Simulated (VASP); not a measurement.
Crystal: BaZrO3.

```
CELL_PARAMETERS angstrom
4.10568 0.00000 0.00000
0.00000 4.10568 0.00000
0.00000 0.00000 4.10568
ATOMIC_POSITIONS crystal
Ba 0.00000 0.00000 0.00000
Zr 0.50000 0.50000 0.50000
O 0.00000 0.50000 0.50000
O 0.50000 0.00000 0.50000
O 0.50000 0.50000 0.00000
```

This cell differs from its parent crystal: strain -2.4%.

Base run:

| Quantity | Value |
| --- | --- |
| Program | VASP 6.6.1 |
| Functional | r2SCAN |
| Potentials or basis | VASP PAW PBE potentials, release 64 (Ba_sv, Zr_sv, O) |
| Cutoff | 520 eV |
| k mesh | 6 × 6 × 6 |
| Occupations | gaussian, width 0.01 eV |
| Spin | no spin polarisation |

Its results: band gap on the k mesh 3.85 eV (least direct gap 4.01 eV); pressure 15.1 GPa.

The run is repeated on the same cell with these changes: functional from r2SCAN to PBE; occupations from gaussian, width 0.01 eV to fermi-dirac, width 0.02 eV. What comes out?

Band gap on the k mesh 3.32 eV (least direct gap 3.46 eV); pressure 17.2 GPa.

Caveats: the cell stands under pressure; spin-orbit coupling is left out, which moves the levels of the heavy elements; the PAW data sets were made with another functional, which shifts forces and pressure a little (at least some runs).

A k mesh can miss the band edges.

Wall-clock times with 5 atoms in the input: PBE single point, 18 s; r2SCAN single point, 62 s. They ran on one MPI rank of Intel Xeon Platinum 8488C (Sapphire Rapids). Launch command: `mpirun -np 1 vasp_std > vasp.out`. The times give a sense of scale, and aren't a controlled comparison. The hosts were shared, so the times are rough.
